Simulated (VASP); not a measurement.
A run of VASP 6.6.1 is set up as follows.

File INCAR:

```
SYSTEM = BeZn2Te3
PREC     = Accurate       ! precision mode
ENCUT    = 600            ! plane-wave cutoff, eV
EDIFF    = 1E-7           ! SCF threshold, eV
ISMEAR   = 0              ! smearing method
SIGMA    = 0.02           ! smearing width, eV
LREAL    = .FALSE.        ! projectors in reciprocal space
LASPH    = .TRUE.         ! aspherical terms in the spheres
NELM     = 120            ! most SCF steps
ALGO     = Normal         ! electronic algorithm
ISIF     = 3              ! what is computed and relaxed
LWAVE    = .FALSE.        ! write WAVECAR
LCHARG   = .FALSE.        ! write CHGCAR
GGA      = PE             ! functional
IBRION   = 2              ! ionic algorithm
NSW      = 100            ! ionic steps
EDIFFG   = -0.01          ! ionic threshold
GGA_COMPAT= .FALSE.      
NELMIN   = 4
```

KPOINTS

```
regular mesh
0
G
  6 6 4
  0 0 0
```

POSCAR

```
BeZn2Te3
1.0
    4.2534123311      0.0000000000      0.0000000000
   -2.1267061655      3.6835631315      0.0000000000
    0.0000000000      0.0000000000     10.4194378523
Be Zn Te
1 2 3
Direct
    0.3333333333      0.6666666667      0.6669485608
    0.0000000000      0.0000000000      0.9940457743
    0.6666666667      0.3333333333      0.3411154659
    0.3333333333      0.6666666667      0.9017839285
    0.6666666667      0.3333333333      0.5972710751
    0.0000000000      0.0000000000      0.2488351954
```

Potentials or basis: VASP PAW PBE potentials, release 64 (Be, Zn, Te).

Launch:

```bash
$ cat potpaw_PBE.64/Be/POTCAR potpaw_PBE.64/Zn/POTCAR potpaw_PBE.64/Te/POTCAR > POTCAR
$ mpirun -np 1 vasp_std > vasp.out
```

Estimate the relaxed volume.

27.27 Å³/atom.

Predict the space group after relaxing (to 0.1 Å).

P3m1 (No. 156).

Final structure:
```
Be Zn Te
1.0
     4.25419    0.00000    0.00000
    -2.12709    3.68423    0.00000
     0.00000    0.00000   10.43750
Be Zn Te
1 2 3
Direct
  0.33333 0.66667 0.66705
  0.00000 0.00000 0.99404
  0.66667 0.33333 0.34124
  0.33333 0.66667 0.90181
  0.66667 0.33333 0.59708
  0.00000 0.00000 0.24879
```

Time and hardware: the PBE cell relaxation behind this (6 atoms in its input) needed 12 min on one MPI rank of virtual AMD Turin. The host was shared with other jobs.
